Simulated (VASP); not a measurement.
Runs of VASP 6.6.1 on TlCl. The structure is that of space group Pm-3m (No. 221), or close to it. The cells are those of the table. 

| task | level | potentials or basis | cell | smearing | gap on the mesh (eV) | pressure (GPa) |
| --- | --- | --- | --- | --- | --- | --- |
| single point | PBEsol | VASP PAW PBE potentials, release 64 (Tl_d, Cl) | a = 3.859 Å, 2 atoms | fermi-dirac 0.05 eV | 2.45 | -1.8 |
| single point | PBEsol | VASP PAW PBE potentials, release 64 (Tl_d, Cl) | a = 3.756 Å, 2 atoms | fermi-dirac 0.05 eV | 2.34 | 0.3 |
| single point | PBE | VASP PAW PBE potentials, release 64 (Tl_d, Cl) | a = 3.897 Å, 2 atoms | fermi-dirac 0.05 eV | 2.60 | 0.0 |
| single point | PBEsol | VASP PAW PBE potentials, release 64 (Tl_d, Cl) | a = 3.909 Å, 2 atoms | fermi-dirac 0.05 eV | 2.49 | -2.5 |
| single point | LDA | VASP PAW LDA potentials, release 64 (Tl_d, Cl) | a = 3.834 Å, 2 atoms | fermi-dirac 0.05 eV | 2.34 | (b) |
| relaxation of cell and atoms | BLYP+D3(BJ) | VASP PAW PBE potentials, release 64 (Tl_d, Cl) | relaxed from a = 3.834 Å, 2 atoms | fermi-dirac 0.05 eV | (a) | 0.0 |
| single point | PBE | VASP PAW PBE potentials, release 64 (Tl_d, Cl) | a = 3.834 Å, 2 atoms | gaussian 0.03 eV | 2.54 | (c) |
| single point | PBEsol | VASP PAW PBE potentials, release 64 (Tl_d, Cl) | a = 3.769 Å, 2 atoms | fermi-dirac 0.05 eV | 2.35 | -0.1 |

Alike in all rows: no spin polarisation; k mesh 7 × 7 × 7; cutoff (eV) 500.

Task: Estimate the missing entries.

Result: (a) 2.79; (b) -3.2; (c) 1.2.

Caveats: spin-orbit coupling is left out, which moves the levels of the heavy elements; the PAW data sets were made with another functional, which shifts forces and pressure a little (some runs).

A k mesh can miss the band edges, and the runs leave out spin-orbit coupling on Tl.

Wall times with 2 atoms in the input: LDA single point, 6 s; PBE single point (2 runs), 7 to 7.3 s each; PBEsol single point (4 runs), 6.8 to 14 s each; BLYP+D3(BJ) cell relaxation, 86 s. They ran on one MPI rank of AMD EPYC 7R13 or Intel Xeon 6975P-C (Granite Rapids). Launch command: `mpirun -np 1 vasp_std > vasp.out`. Each time covers all that its run computed. The hosts were shared with other jobs.
